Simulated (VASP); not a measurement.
# SnO2 in VASP: notebook, part 3 of 3

VASP 6.6.1. Earlier steps stand in the parts before.

### 6 Single point, PBE (uniaxial x strain -2.0%)

Input file INCAR:

```
SYSTEM = SnO2
PREC = Accurate
ENCUT = 520
EDIFF = 1E-6
ISMEAR = -1
SIGMA = 0.02
LREAL = .FALSE.
LASPH = .TRUE.
NELM = 80
ALGO = Normal
ISIF = 2
LWAVE = .FALSE.
LCHARG = .FALSE.
LDIPOL = .TRUE.
IDIPOL = 3
DIPOL = 0.5 0.5 0.312
GGA = PE
NBANDS = 20
```

Input file KPOINTS:

```
regular mesh
0
G
  12 12 1
  0 0 0
```

Input file POSCAR:

```
SnO2
1.0
    3.0008566261      0.0000000000      0.0000000000
   -1.5004283130      2.6518551748      0.0000000000
    0.0000000000      0.0000000000     28.8864204808
Sn O
1 2
Direct
    0.3345361854      0.6690723708      0.3115650832
    0.6660652406      0.3321304813      0.3534883141
    0.6660652406      0.3321304813      0.2696418523
```

Potentials or basis: VASP PAW PBE potentials, release 64 (Sn_d, O).

Command:

```bash
> cat potpaw_PBE.64/Sn_d/POTCAR potpaw_PBE.64/O/POTCAR > POTCAR
> mpirun -np 1 vasp_std > vasp.out
```

OUTCAR:

```text
SYSTEM = SnO2
   PREC = Accurate
   ENCUT = 520
   EDIFF = 1E-6
   ISMEAR = -1
   LREAL = .FALSE.
   LASPH = .TRUE.
   NELM = 80
   ISIF = 2
   GGA = PE

 ion  position               nearest neighbor table
   1  0.335  0.669  0.312-   2 2.13   3 2.13   2 2.13   3 2.13   2 2.14   3 2.14
   2  0.666  0.332  0.353-   1 2.13   1 2.13   1 2.14
   3  0.666  0.332  0.270-   1 2.13   1 2.13   1 2.14

  LATTYP: Found a base centered orthorhombic cell.
 ALAT       =     3.0008566261
 B/A-ratio  =     1.7673987832
 C/A-ratio  =     9.6260581827

  Lattice vectors:

 A1 = (   1.5004283130,  -2.6518551748,   0.0000000000)
 A2 = (   1.5004283131,   2.6518551748,   0.0000000000)
 A3 = (   0.0000000000,   0.0000000000,  28.8864204808)

Analysis of symmetry for initial positions (statically):
=====================================================================
 Subroutine PRICEL returns:
 Original cell was already a primitive cell.

 Routine SETGRP: Setting up the symmetry group for a
 base centered orthorhombic supercell.

 Subroutine GETGRP returns: Found  4 space group operations
 (whereof  2 operations were pure point group operations)
 out of a pool of  8 trial point group operations.

The static configuration has the point symmetry C_1h.
 The point group associated with its full space group is C_2v.

Analysis of symmetry for dynamics (positions and initial velocities):
=====================================================================
 Subroutine PRICEL returns:
 Original cell was already a primitive cell.

 Routine SETGRP: Setting up the symmetry group for a
 base centered orthorhombic supercell.

 Subroutine GETGRP returns: Found  4 space group operations
 (whereof  2 operations were pure point group operations)
 out of a pool of  8 trial point group operations.

The dynamic configuration has the point symmetry C_1h.
 The point group associated with its full space group is C_2v.
[... 123 lines left out ...]
  Fermi-wavevector in a.u.,A,eV,Ry     =   0.791716  1.496127  8.528336  0.626815
  Thomas-Fermi vector in A             =   1.897312
   LORBIT       =      0    0 simple, 1 ext, 2 COOP (PROOUT), +10 PAW based schemes
   GGA     = PE    functional components
   LHFCALC =     F    Hartree Fock is set to
   AEXX    =    0.0000 exact exchange contribution
   IVDW    =     0    specifies the selected vdW correction
   LEPSILON=     F    determine dielectric tensor
   LRPA    =     F    only Hartree local field effects (RPA)
 non-spin polarized calculation
  energy-cutoff  :      520.00
  volume of cell :      229.87
 maximum number of plane-waves:      6243
 NGX is ok and might be reduce to    24
   NGX = 11   NGY = 11   NGZ =107

 dipolmoment           0.000000      0.000000      0.000000 electrons x Angstroem

 number of electron      26.0000006 magnetization

 dipolmoment           0.000000      0.000000     -0.000002 electrons x Angstroem

 Free energy of the ion-electron system (eV)
  ---------------------------------------------------
  ext. energy  EPLUGINS =         0.00000000
  ---------------------------------------------------
  free energy    TOTEN  =       -16.63371424 eV

  energy without entropy =      -16.63371424  energy(sigma->0) =      -16.63371424

 E-fermi :  -5.8053     XC(G=0):  -2.1552

 val. band max:       -6.2155475394   @ k =   0.3333   0.3333   0.0000
 cond. band min:      -5.4445070097   @ k =   0.0000   0.0000   0.0000
 fundamental gap:      0.7710405297
 Fermi energy:        -5.8052551411

 k-point     1 :       0.0000    0.0000    0.0000
  band No.  band energies     occupation
      1     -26.9952      2.00000
      2     -26.9461      2.00000
      3     -26.9260      2.00000
      4     -26.5857      2.00000
      5     -26.5830      2.00000
      6     -25.0947      2.00000
[... 541 lines left out ...]
     19       6.6488      0.00000
     20       7.7802      0.00000

 [... further k-points ...]

------------------------ aborting loop because EDIFF is reached ----------------------------------------

 vacuum level on the upper side and lower side of the slab       (xc-potential included)        -0.116        -0.115

  FORCE on cell =-STRESS in cart. coord.  units (eV):
  Direction    XX          YY          ZZ          XY          YZ          ZX
  --------------------------------------------------------------------------------------
  -------------------------------------------------------------------------------------
  Total        3.6029713      2.4451504      1.7257484      0.0000000      0.0000000      0.0000000
  in kB       25.1120756     17.0422678     12.0281622      0.0000000      0.0000000      0.0000000
  external PRESSURE =      18.0608352 kB  Pullay stress =       0.0000000 kB

 VOLUME and BASIS-vectors are now :
 -----------------------------------------------------------------------------
  energy-cutoff  :      520.00
  volume of cell :      229.87
      direct lattice vectors                 reciprocal lattice vectors
     3.000856626  0.000000000  0.000000000     0.333238180  0.188547250  0.000000000
    -1.500428313  2.651855175  0.000000000     0.000000000  0.377094500  0.000000000
     0.000000000  0.000000000 28.886420481     0.000000000  0.000000000  0.034618343

 POSITION                                       TOTAL-FORCE (eV/Angst)
 -----------------------------------------------------------------------------------
      0.00000      1.77428      9.00000         0.000000      0.025055      0.000000
      1.50043      0.88076     10.21101        -0.000000     -0.012528      0.735635
      1.50043      0.88076      7.78899        -0.000000     -0.012528     -0.735635
 -----------------------------------------------------------------------------------
    total drift:                               -0.000000      0.000186     -0.000085

  FREE ENERGIE OF THE ION-ELECTRON SYSTEM (eV)
  ---------------------------------------------------
  free  energy   TOTEN  =       -16.6337142426 eV

  energy  without entropy=      -16.6337142425  energy(sigma->0) =      -16.63371424

 vacuum level on the upper side and lower side of the slab         2.154         2.154
```

OSZICAR:

```text
N       E                     dE             d eps       ncg     rms          rms(c)
DAV:   1     0.243956503842E+03    0.24396E+03   -0.11852E+04  1920   0.109E+03
DAV:   2     0.152945518670E+02   -0.22866E+03   -0.21804E+03  2356   0.274E+02
DAV:   3    -0.187016709375E+02   -0.33996E+02   -0.33574E+02  2212   0.127E+02
[... 11 lines left out ...]
DAV:  15    -0.166336852508E+02   -0.16464E-04   -0.95922E-07  1932   0.106E-02    0.199E-03
DAV:  16    -0.166337084479E+02   -0.23197E-04   -0.22971E-06  1836   0.114E-02    0.833E-04
DAV:  17    -0.166337115528E+02   -0.31048E-05   -0.17492E-07  1876   0.388E-03    0.381E-04
DAV:  18    -0.166337136191E+02   -0.20664E-05   -0.55924E-08  1768   0.137E-03    0.114E-04
DAV:  19    -0.166337142426E+02   -0.62348E-06   -0.19662E-08  1748   0.136E-03
   1 F= -.16633714E+02 E0= -.16633714E+02  d E =-.139789E-09
```

stdout:

```text
POSCAR found type information on POSCAR SnO
 POSCAR found :  2 types and       3 ions
 scaLAPACK will be used
 LDA part: xc-table for (Slater+PW92), standard interpolation
 POSCAR, INCAR and KPOINTS ok, starting setup
 FFT: planning ... GRIDC
 FFT: planning ... GRID_SOFT
 FFT: planning ... GRID
 WAVECAR not read
 entering main loop
```

Wall time 2 min (1 thread of Intel Xeon 6975P-C (Granite Rapids), shared host); peak memory 0.45 GiB.

What came out:

| Property | Result |
| --- | --- |
| Free energy | -16.6337 eV |
| Largest force | 0.736 eV/Å |
| Band gap on the k mesh | 0.77 eV, indirect (least direct gap 1.53 eV) |

Forces in eV/Å, atoms in the order of the input:
```
Sn   0.000  0.025  0.000
O    0.000 -0.013  0.736
O    0.000 -0.013 -0.736
```

Levels at points of the mesh, in eV from the valence-band top:
| k point | band 11 | band 12 | band 13 | band 14 | band 15 | band 16 |
| --- | --- | --- | --- | --- | --- | --- |
| (0.00, 0.00, 0.00) | -0.88 | -0.79 | -0.76 | 0.77 | 6.09 | 8.16 |
| (0.50, 0.00, 0.00) | -2.86 | -1.03 | -0.07 | 4.11 | 4.69 | 9.81 |
| (0.00, 0.50, 0.00) | -2.66 | -0.93 | -0.08 | 4.39 | 4.58 | 10.02 |

Caveat: the cell differs from its parent crystal (uniaxial x strain -2.0%); spin-orbit coupling is left out, which moves the levels of the heavy elements.

### 7 The runs side by side

```tsv
level	cell	smearing	gap on the mesh (eV)	largest force (eV/Å)
PBE	a = 3.062, b = 3.062, c = 28.886 Å, angles 90.0, 90.0, 120.0°, 3 atoms	fermi-dirac 0.02 eV	0.64	0.72
r2SCAN	a = 2.940, b = 2.940, c = 28.886 Å, angles 90.0, 90.0, 120.0°, 3 atoms	gaussian 0.01 eV	1.63	0.14
r2SCAN	a = 3.031, b = 3.031, c = 28.886 Å, angles 90.0, 90.0, 120.0°, 3 atoms	gaussian 0.01 eV	1.18	0.12
r2SCAN	a = 3.062, b = 3.062, c = 28.886 Å, angles 90.0, 90.0, 120.0°, 3 atoms	gaussian 0.01 eV	1.02	0.11
PBE	a = 3.001, b = 3.047, c = 28.886 Å, angles 90.0, 90.0, 119.5°, 3 atoms	fermi-dirac 0.02 eV	0.77	0.74
```

Alike in all rows: task single point; potentials or basis VASP PAW PBE potentials, release 64 (Sn_d, O); no spin polarisation; k mesh 12 × 12 × 1; cutoff (eV) 520.

Caveats: spin-orbit coupling is left out, which moves the levels of the heavy elements; the PAW data sets were made with another functional, which shifts forces and pressure a little (some runs).

Total energies depend on the potentials used, so only differences within one code and one set of settings carry meaning.
